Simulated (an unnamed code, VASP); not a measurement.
**CaZnInC6N6 in VASP and in the unnamed code**

File INCAR:

```
SYSTEM = CaZnInC6N6
ALGO = Normal
EDIFF = 1E-7
EDIFFG = -0.04
ENCUT = 600
GGA = PE
GGA_COMPAT = .FALSE.
IBRION = 2
ISIF = 3
ISMEAR = 0
LASPH = .TRUE.
LCHARG = .FALSE.
LREAL = .FALSE.
LWAVE = .FALSE.
NELM = 120
NELMIN = 4
NSW = 90
PREC = Accurate
SIGMA = 0.1
```

Contents of KPOINTS:

```
k-points
0
G
  4 4 4
  0 0 0
```

The input POSCAR:

```
CaZnInC6N6
1.0
    0.0000000000      5.1785000000      5.1785000000
    5.1785000000      0.0000000000      5.1785000000
    5.1785000000      5.1785000000      0.0000000000
Ca Zn In C N
1 1 1 6 6
Direct
    0.7500000000      0.7500000000      0.7500000000
    0.5000000000      0.5000000000      0.5000000000
    0.0000000000      0.0000000000      0.0000000000
    0.8067973400      0.1932026600      0.1932026600
    0.1932026600      0.1932026600      0.8067973400
    0.8067973400      0.1932026600      0.8067973400
    0.1932026600      0.8067973400      0.8067973400
    0.8067973400      0.8067973400      0.1932026600
    0.1932026600      0.8067973400      0.1932026600
    0.6938302600      0.3061697400      0.3061697400
    0.3061697400      0.3061697400      0.6938302600
    0.6938302600      0.3061697400      0.6938302600
    0.3061697400      0.6938302600      0.6938302600
    0.6938302600      0.6938302600      0.3061697400
    0.3061697400      0.6938302600      0.3061697400
```

Input for the unnamed code:

```yaml
crystal:
  lattice:
    - [0.0, 5.1785, 5.1785]
    - [5.1785, 0.0, 5.1785]
    - [5.1785, 5.1785, 0.0]
  atoms:
    - { symbol: Ca, position: [0.75, 0.75, 0.75] }
    - { symbol: Zn, position: [0.5, 0.5, 0.5] }
    - { symbol: In, position: [0.0, 0.0, 0.0] }
    - { symbol: C, position: [0.80679734, 0.19320266, 0.19320266] }
    - { symbol: C, position: [0.19320266, 0.19320266, 0.80679734] }
    - { symbol: C, position: [0.80679734, 0.19320266, 0.80679734] }
    - { symbol: C, position: [0.19320266, 0.80679734, 0.80679734] }
    - { symbol: C, position: [0.80679734, 0.80679734, 0.19320266] }
    - { symbol: C, position: [0.19320266, 0.80679734, 0.19320266] }
    - { symbol: "N", position: [0.69383026, 0.30616974, 0.30616974] }
    - { symbol: "N", position: [0.30616974, 0.30616974, 0.69383026] }
    - { symbol: "N", position: [0.69383026, 0.30616974, 0.69383026] }
    - { symbol: "N", position: [0.30616974, 0.69383026, 0.69383026] }
    - { symbol: "N", position: [0.69383026, 0.69383026, 0.30616974] }
    - { symbol: "N", position: [0.30616974, 0.69383026, 0.30616974] }
basis:
  ecutwfc: 420
kpoints:
  mp_grid: { grid: [4, 4, 4] }
hamiltonian:
  xc: pbe
scf:
  occupations: { method: gaussian, width: 0.1 }
  lower_state_search: "off"
output:
  forces: true
  stress: true
  eigenvalues: true
relax:
  adjacent_minimum: "off"
  f_tol: 0.04
  max_steps: 70
  cell: { stress_tol: 0.4 }
```

Alike in both runs: task relaxation of cell and atoms; functional PBE; k mesh 4 × 4 × 4; occupations gaussian, width 0.1 eV; no spin polarisation.

```csv
,VASP,unnamed code
version,VASP 6.6.1,unnamed code
potentials or method,"VASP PAW PBE potentials, release 64 (Ca_sv, Zn, In_d, C, N), cutoff 600 eV","scalar-relativistic, plane waves, PAW"
valence electrons in the cell,89,89
```

VASP gave:

* gap on the k mesh at the Fermi level, each at its own relaxed structure (eV): none
* relaxed volume (Å³/atom): 23.91
* relaxed length of the cell vector where the two differ most in proportion (Å): 7.975

Q: Which values does the unnamed code return?

A: gap on the k mesh at the Fermi level, each at its own relaxed structure (eV): none; relaxed volume (Å³/atom): 23.83; relaxed length of the cell vector where the two differ most in proportion (Å): 7.966.

A gap of «none» marks a metal or a gap that the smearing closes.

Noted on VASP's run: the standard files for N, O and F lose accuracy on very short bonds; the volume moved by over 15 %.

Run times:

|  | VASP | unnamed code |
| --- | --- | --- |
| wall time | not given | 104 s |
| run on | 1 core | 1 thread |
| processor | Intel Xeon 8259CL | AMD EPYC 7R13 (Zen 3) |
| launch command | `mpirun -np 1 vasp_std > vasp.out` | `dft run input.yaml --threads 1 --pin off --max-ram 2560MiB --backend cpu --events-out ev --progress --plain --runs-dir out` |

Each time is that of a single run on a host shared with other jobs, which can slow it. The unnamed code's time covers its whole relaxation, of 10 steps. The unnamed code was a development build. These times show the scale of the cost.
